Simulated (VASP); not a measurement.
Input of a VASP 6.6.1 run:

Contents of INCAR:

```
SYSTEM = Cd
  ALGO = Normal
  EDIFF = 1E-7
  ENCUT = 520
  GGA = PE
  ISIF = 2
  ISMEAR = -1
  IVDW = 12
  LASPH = .True.
  LCHARG = .False.
  LREAL = .False.
  LWAVE = .False.
  NBANDS = 12
  NELM = 60
  PREC = Accurate
  SIGMA = 0.05
```

Contents of KPOINTS:

```
k-points
0
Gamma
  10 10 10
  0 0 0
```

The input POSCAR:

```
Cd
1.0
   -1.7628747783      1.7628747783      1.7628747783
    1.7628747783     -1.7628747783      1.7628747783
    1.7628747783      1.7628747783     -1.7628747783
Cd
1
Direct
    0.0000000000      0.0000000000      0.0000000000
```

Potentials or basis: VASP PAW PBE potentials, release 64 (Cd).

Run with:

```bash
$ cat potpaw_PBE.64/Cd/POTCAR > POTCAR
$ mpirun -np 1 vasp_std > vasp.out
```

Task: Predict the dispersion energy per atom.

Result: -0.436 eV.

Task: Predict the band gap on the k mesh.

Result: Zero (bands 6 and 7 overlap by 4.35 eV).

Caveat: three body term missing.

The PBE+D3(BJ) single point behind this needed 5.1 s of wall time on one MPI rank of Intel Xeon Platinum 8488C (Sapphire Rapids). The host was shared, so the time is rough.
